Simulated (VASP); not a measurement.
# HgS (Fm-3m) in VASP: further runs

The runs below take HgS through single point, relaxation of cell and atoms, with PBEsol.

Program: VASP 6.6.1. These are calculated values, not measurements. Logs are shortened: lines on timing, memory, paths and dates and some standing lists are left out, and cuts for length are marked.

## Step 1: The cell of the first run

Symmetry: Fm-3m, No. 225, cubic system. Conventional cell: a = 5.453 Å, b = 5.453 Å, c = 5.453 Å, α = 90.00°, β = 90.00°, γ = 90.00°. Within 3.6 Å of Hg (site symmetry m-3m) lie 6 S at 2.73 Å. S (site symmetry m-3m) has 6 Hg at 2.73 Å within 3.6 Å.

## Step 2: Single point, PBEsol

Input file INCAR:

```
SYSTEM = HgS
  ALGO = Fast
  EDIFF = 1E-7
  ENCUT = 520
  GGA = PS
  ISIF = 2
  ISMEAR = 0
  LASPH = .True.
  LCHARG = .True.
  LELF = .True.
  LREAL = .False.
  LVHAR = .True.
  LWAVE = .False.
  NBANDS = 16
  NELM = 100
  PREC = Accurate
  SIGMA = 0.1
```

Input file KPOINTS:

```
k-points
0
Gamma
  14 14 14
  0 0 0
```

Input file POSCAR:

```
HgS
1.0
    0.0000000000      2.7265936314      2.7265936314
    2.7265936314      0.0000000000      2.7265936314
    2.7265936314      2.7265936314      0.0000000000
Hg S
1 1
Direct
    0.0000000000      0.0000000000      0.0000000000
    0.5000000000      0.5000000000      0.5000000000
```

Potentials or basis: VASP PAW PBE potentials, release 64 (Hg, S).

Run with:

```
$ cat potpaw_PBE.64/Hg/POTCAR potpaw_PBE.64/S/POTCAR > POTCAR
$ mpirun -np 1 vasp_std > vasp.out
```

OUTCAR:

```text
SYSTEM = HgS
   EDIFF = 1E-7
   ENCUT = 520
   GGA = PS
   ISIF = 2
   ISMEAR = 0
   LASPH = .True.
   LREAL = .False.
   NELM = 100
   PREC = Accurate

 ion  position               nearest neighbor table
   1  0.000  0.000  0.000-   2 2.73   2 2.73   2 2.73   2 2.73   2 2.73   2 2.73
   2  0.500  0.500  0.500-   1 2.73   1 2.73   1 2.73   1 2.73   1 2.73   1 2.73

  LATTYP: Found a face centered cubic cell.
 ALAT       =     5.4531872628

  Lattice vectors:

 A1 = (   0.0000000000,   2.7265936314,   2.7265936314)
 A2 = (   2.7265936314,   0.0000000000,   2.7265936314)
 A3 = (   2.7265936314,   2.7265936314,   0.0000000000)

Analysis of symmetry for initial positions (statically):
=====================================================================
 Subroutine PRICEL returns:
 Original cell was already a primitive cell.

 Routine SETGRP: Setting up the symmetry group for a
 face centered cubic supercell.

 Subroutine GETGRP returns: Found 48 space group operations
 (whereof 48 operations were pure point group operations)
 out of a pool of 48 trial point group operations.

The static configuration has the point symmetry O_h .

Analysis of symmetry for dynamics (positions and initial velocities):
=====================================================================
 Subroutine PRICEL returns:
 Original cell was already a primitive cell.

 Routine SETGRP: Setting up the symmetry group for a
 face centered cubic supercell.

 Subroutine GETGRP returns: Found 48 space group operations
 (whereof 48 operations were pure point group operations)
 out of a pool of 48 trial point group operations.

The dynamic configuration has the point symmetry O_h .

 Subroutine INISYM returns: Found 48 space group operations
 (whereof 48 operations are pure point group operations),
 and found     1 'primitive' translations

----------------------------------------------------------------------------------------

                                     Primitive cell

  volume of cell :      40.5407

  direct lattice vectors                    reciprocal lattice vectors
     0.000000000  2.726593631  2.726593631    -0.183378995  0.183378995  0.183378995
     2.726593631  0.000000000  2.726593631     0.183378995 -0.183378995  0.183378995
     2.726593631  2.726593631  0.000000000     0.183378995  0.183378995 -0.183378995

  length of vectors
     3.855985693  3.855985693  3.855985693     0.317621736  0.317621736  0.317621736

  position of ions in fractional coordinates (direct lattice)
     0.000000000  0.000000000  0.000000000
     0.500000000  0.500000000  0.500000000

  ion indices of the primitive-cell ions
   primitive index   ion index
                 1           1
                 2           2

----------------------------------------------------------------------------------------

 KPOINTS: k-points

Automatic generation of k-mesh.
 Grid dimensions read from file:
 generate k-points for:   14   14   14

 Generating k-lattice:

  Cartesian coordinates                     Fractional coordinates (reciprocal lattice)
    -0.013098500  0.013098500  0.013098500     0.071428571  0.000000000  0.000000000
     0.013098500 -0.013098500  0.013098500     0.000000000  0.071428571  0.000000000
     0.013098500  0.013098500 -0.013098500     0.000000000  0.000000000  0.071428571

  Length of vectors
     0.022687267  0.022687267  0.022687267

  Shift w.r.t. Gamma in fractional coordinates (k-lattice)
     0.000000000  0.000000000  0.000000000

 Subroutine IBZKPT returns following result:
 ===========================================

 Found    104 irreducible k-points:

 Following reciprocal coordinates:
            Coordinates               Weight
  0.000000  0.000000  0.000000      1.000000
  0.071429  0.000000  0.000000      8.000000
  0.142857  0.000000  0.000000      8.000000
  0.214286  0.000000  0.000000      8.000000
  0.285714  0.000000  0.000000      8.000000
  0.357143  0.000000  0.000000      8.000000
[... 16 lines left out ...]
  0.214286  0.142857  0.000000     24.000000
  0.285714  0.142857  0.000000     24.000000
 [... further k-points ...]
   k-points           NKPTS =    104   k-points in BZ     NKDIM =    104   number of bands    NBANDS=     16
   number of dos      NEDOS =    301   number of ions     NIONS =      2
   total plane-waves  NPLWV =  27000
   dimension x,y,z NGX =    30 NGY =   30 NGZ =   30
   dimension x,y,z NGXF=    60 NGYF=   60 NGZF=   60
   ions per type =               1   1
   NGX,Y,Z   is equivalent  to a cutoff of  12.93, 12.93, 12.93 a.u.
   NGXF,Y,Z  is equivalent  to a cutoff of  25.87, 25.87, 25.87 a.u.
 SYSTEM =  HgS
   PREC   = accura    normal or accurate (medium, high low for compatibility)
   ISTART =      0    job   : 0-new  1-cont  2-samecut
   ICHARG =      2    charge: 1-file 2-atom 10-const
   ISPIN  =      1    spin polarized calculation?
   LNONCOLLINEAR =      F non collinear calculations
   LSORBIT =      F    spin-orbit coupling
   LASPH  =      T    aspherical Exc in radial PAW
   ENCUT  =  520.0 eV  38.22 Ry    6.18 a.u.   7.17  7.17  7.17*2*pi/ulx,y,z
   NELM   =    100;   NELMIN=  2; NELMDL= -5     # of ELM steps
   EDIFF  = 0.1E-06   stopping-criterion for ELM
   LREAL  =      F    real-space projection
   EDIFFG = 0.1E-05   stopping-criterion for IOM
   NSW    =      0    number of steps for IOM
   IBRION =     -1    ionic relax: 0-MD 1-quasi-New 2-CG
   NFREE  =      0    steps in history (QN), initial steepest desc. (CG)
   ISIF   =      2    stress and relaxation
   ISYM   =      2    0-nonsym 1-usesym 2-fastsym
   POTIM  = 0.5000    time-step for ionic-motion
   TEBEG  =    0.0;   TEEND  =   0.0 temperature during run
   PSTRESS=    0.0 pullay stress
   NELECT =      18.0000    total number of electrons
   NUPDOWN=      -1.0000    fix difference up-down
   EMIN   =  10.00;   EMAX   =-10.00  energy-range for DOS
   EFERMI =   0.00;   METHOD = LEGACY
   ISMEAR =     0;   SIGMA  =   0.10  broadening in eV -4-tet -1-fermi 0-gaus
   EFERMI_NEDOS =   21; number of points for ismear=-14 and -15
   IALGO  =     68    algorithm
   IMIX   =      4    mixing-type and parameters
     AMIX     =   0.40;   BMIX     =  1.00
     AMIX_MAG =   1.60;   BMIX_MAG =  1.00
  volume/ion in A,a.u.               =      20.27       136.79
  Fermi-wavevector in a.u.,A,eV,Ry     =   1.248922  2.360120 21.222445  1.559806
  Thomas-Fermi vector in A             =   2.382986
   LORBIT       =      0    0 simple, 1 ext, 2 COOP (PROOUT), +10 PAW based schemes
   GGA     = PS    functional components
   LHFCALC =     F    Hartree Fock is set to
   AEXX    =    0.0000 exact exchange contribution
   IVDW    =     0    specifies the selected vdW correction
   LEPSILON=     F    determine dielectric tensor
   LRPA    =     F    only Hartree local field effects (RPA)
 non-spin polarized calculation
 RMM-DIIS sequential band-by-band and
 Gauss-broadening in eV      SIGMA  =   0.10
  energy-cutoff  :      520.00
  volume of cell :       40.54
 maximum number of plane-waves:      1110
 NGX is ok and might be reduce to    30
   NGX = 15   NGY = 15   NGZ = 15

 number of electron      18.0000001 magnetization

 Free energy of the ion-electron system (eV)
  ---------------------------------------------------
  ext. energy  EPLUGINS =         0.00000000
  ---------------------------------------------------
  free energy    TOTEN  =        -5.03398517 eV

  energy without entropy =       -5.02955084  energy(sigma->0) =       -5.03176801

 E-fermi :   3.7489     XC(G=0): -10.8672

 val. band max:        3.7292706806   @ k =  -0.4286   0.4286   0.0714
 cond. band min:       3.7491071271   @ k =   0.5000   0.0714   0.0000
 fundamental gap:      0.0198364465
 Fermi energy:         3.7488921263

 k-point     1 :       0.0000    0.0000    0.0000
  band No.  band energies     occupation
      1      -9.9421      2.00000
      2      -2.6790      2.00000
      3      -2.6790      2.00000
      4      -2.6790      2.00000
      5      -2.6763      2.00000
      6      -2.6763      2.00000
[... 8 lines left out ...]
     15      15.0129      0.00000
     16      15.0129      0.00000

 k-point     2 :       0.0714    0.0000    0.0000
  band No.  band energies     occupation
      1      -9.8912      2.00000
      2      -2.7171      2.00000
      3      -2.7171      2.00000
      4      -2.6945      2.00000
      5      -2.6601      2.00000
      6      -2.6601      2.00000
[... 8 lines left out ...]
     15      14.5113      0.00000
     16      14.5626      0.00000

 k-point     3 :       0.1429    0.0000    0.0000
  band No.  band energies     occupation
      1      -9.7426      2.00000
      2      -2.8253      2.00000
      3      -2.8253      2.00000
      4      -2.7503      2.00000
      5      -2.6075      2.00000
      6      -2.6075      2.00000
[... 8 lines left out ...]
     15      14.2791      0.00000
     16      14.3529      0.00000

 k-point     4 :       0.2143    0.0000    0.0000
  band No.  band energies     occupation
      1      -9.5101      2.00000
      2      -2.9709      2.00000
      3      -2.9709      2.00000
      4      -2.8762      2.00000
      5      -2.5300      2.00000
      6      -2.5300      2.00000
[... 8 lines left out ...]
     15      14.5136      0.00000
     16      14.5136      0.00000

 k-point     5 :       0.2857    0.0000    0.0000
  band No.  band energies     occupation
      1      -9.2206      2.00000
      2      -3.1200      2.00000
      3      -3.1200      2.00000
      4      -3.1127      2.00000
      5      -2.4417      2.00000
      6      -2.4417      2.00000
[... 8 lines left out ...]
     15      14.9460      0.00000
     16      14.9460      0.00000

 k-point     6 :       0.3571    0.0000    0.0000
  band No.  band energies     occupation
      1      -8.9203      2.00000
      2      -3.4460      2.00000
      3      -3.2451      2.00000
      4      -3.2451      2.00000
      5      -2.3601      2.00000
      6      -2.3601      2.00000
[... 8 lines left out ...]
     15      15.4702      0.00000
     16      15.4702      0.00000

 k-point     7 :       0.4286    0.0000    0.0000
  band No.  band energies     occupation
      1      -8.6812      2.00000
      2      -3.7524      2.00000
      3      -3.3273      2.00000
      4      -3.3273      2.00000
      5      -2.3024      2.00000
      6      -2.3024      2.00000
[... 8 lines left out ...]
     15      15.9530      0.00000
     16      15.9530      0.00000

 k-point     8 :       0.5000    0.0000    0.0000
  band No.  band energies     occupation
      1      -8.5875      2.00000
      2      -3.8773      2.00000
      3      -3.3559      2.00000
      4      -3.3559      2.00000
      5      -2.2815      2.00000
      6      -2.2815      2.00000
[... 8 lines left out ...]
     15      16.1656      0.00000
     16      16.1656      0.00000

 k-point     9 :       0.0714    0.0714    0.0000
  band No.  band energies     occupation
      1      -9.8750      2.00000
      2      -2.7720      2.00000
      3      -2.6950      2.00000
      4      -2.6663      2.00000
      5      -2.6662      2.00000
      6      -2.6662      2.00000
[... 8 lines left out ...]
     15      15.1925      0.00000
     16      15.6064      0.00000
[... 172 lines left out ...]
 k-point    19 :      -0.2143    0.0714    0.0000
  band No.  band energies     occupation
      1      -9.3862      2.00000
      2      -3.0810      2.00000
      3      -3.0669      2.00000
      4      -2.8661      2.00000
      5      -2.5290      2.00000
      6      -2.4549      2.00000
[... 8 lines left out ...]
     15      14.8422      0.00000
     16      15.4310      0.00000

 k-point    20 :      -0.1429    0.0714    0.0000
  band No.  band energies     occupation
      1      -9.6342      2.00000
      2      -2.9370      2.00000
      3      -2.8835      2.00000
      4      -2.7652      2.00000
      5      -2.6028      2.00000
      6      -2.5398      2.00000
[... 8 lines left out ...]
     15      14.9183      0.00000
     16      15.1738      0.00000

 k-point    21 :      -0.0714    0.0714    0.0000
  band No.  band energies     occupation
      1      -9.8085      2.00000
      2      -2.8050      2.00000
      3      -2.7601      2.00000
      4      -2.7141      2.00000
      5      -2.6494      2.00000
      6      -2.6125      2.00000
[... 8 lines left out ...]
     15      14.7838      0.00000
     16      15.0105      0.00000

 k-point    22 :       0.1429    0.1429    0.0000
  band No.  band energies     occupation
      1      -9.6886      2.00000
      2      -3.0107      2.00000
      3      -2.7396      2.00000
      4      -2.6381      2.00000
      5      -2.6248      2.00000
      6      -2.6248      2.00000
[... 8 lines left out ...]
     15      16.6028      0.00000
     16      16.8818      0.00000

 k-point    23 :       0.2143    0.1429    0.0000
  band No.  band energies     occupation
      1      -9.5321      2.00000
      2      -3.1494      2.00000
      3      -2.7793      2.00000
      4      -2.7125      2.00000
      5      -2.5855      2.00000
      6      -2.5283      2.00000
[... 8 lines left out ...]
     15      16.3176      0.00000
     16      16.4765      0.00000

 k-point    24 :       0.2857    0.1429    0.0000
  band No.  band energies     occupation
      1      -9.3100      2.00000
      2      -3.2818      2.00000
      3      -2.8517      2.00000
      4      -2.8379      2.00000
      5      -2.5279      2.00000
      6      -2.4264      2.00000
[... 8 lines left out ...]
     15      16.2193      0.00000
     16      16.2394      0.00000

 [... further k-points ...]

------------------------ aborting loop because EDIFF is reached ----------------------------------------

  FORCE on cell =-STRESS in cart. coord.  units (eV):
  Direction    XX          YY          ZZ          XY          YZ          ZX
  --------------------------------------------------------------------------------------
  -------------------------------------------------------------------------------------
  Total        0.1336451      0.1336451      0.1336451      0.0000000      0.0000000     -0.0000000
  in kB        5.2816824      5.2816824      5.2816824      0.0000000      0.0000000     -0.0000000
  external PRESSURE =       5.2816824 kB  Pullay stress =       0.0000000 kB

 VOLUME and BASIS-vectors are now :
 -----------------------------------------------------------------------------
  energy-cutoff  :      520.00
  volume of cell :       40.54
      direct lattice vectors                 reciprocal lattice vectors
     0.000000000  2.726593631  2.726593631    -0.183378995  0.183378995  0.183378995
     2.726593631  0.000000000  2.726593631     0.183378995 -0.183378995  0.183378995
     2.726593631  2.726593631  0.000000000     0.183378995  0.183378995 -0.183378995

 POSITION                                       TOTAL-FORCE (eV/Angst)
 -----------------------------------------------------------------------------------
      0.00000      0.00000      0.00000        -0.000000     -0.000000     -0.000000
      2.72659      2.72659      2.72659         0.000000      0.000000      0.000000
 -----------------------------------------------------------------------------------
    total drift:                               -0.000000      0.000000      0.000000

  FREE ENERGIE OF THE ION-ELECTRON SYSTEM (eV)
  ---------------------------------------------------
  free  energy   TOTEN  =        -5.0339851719 eV

  energy  without entropy=       -5.0295508416  energy(sigma->0) =       -5.03176801
```

Wall time 48 s (1 thread of AMD EPYC 9R45 (Zen 5), shared host); peak memory 0.18 GiB.

Results:

* Free energy: -5.0340 eV
* Pressure: 0.5 GPa
* Band gap on the k mesh: zero (bands 9 and 10 overlap by 1.99 eV)

Caveat: the PAW data sets were made with another functional, which shifts forces and pressure a little; spin-orbit coupling is left out, which moves the levels of the heavy elements.

[end of part 1 of 2]
